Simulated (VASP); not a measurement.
Sb, 6 atoms in the cell. The typed cell holds 6 atoms: a = 8.002 Å, b = 8.002 Å, c = 4.273 Å, α = 71.61°, β = 128.22°, γ = 120.00°. 

- Program: VASP 6.6.1
- Task: single point
- Functional: PBEsol
- Potentials or basis: VASP PAW PBE potentials, release 64 (Sb)
- Cutoff: 500 eV
- k mesh: 6 × 6 × 10
- Occupations: gaussian, width 0.1 eV
- Spin: no spin polarisation
- Dipole correction: no
- Further INCAR settings: ALGO = Normal; EDIFF = 1e-06; NBANDS = 24

Potentials or basis: VASP PAW PBE potentials, release 64 (Sb).

Command:

```sh
$ cat potpaw_PBE.64/Sb/POTCAR > POTCAR
$ mpirun -np 1 vasp_std > vasp.out
```

Hardware: 1 thread of Oxide Virtual Turin-like Processor (shared host).

Task: How long does it take, and how much memory?

Result: Run time: 15 min on 1 thread of Oxide Virtual Turin-like Processor, on a shared host, peak memory 0.68 GiB. Counts: scf iterations 11, k points 184.
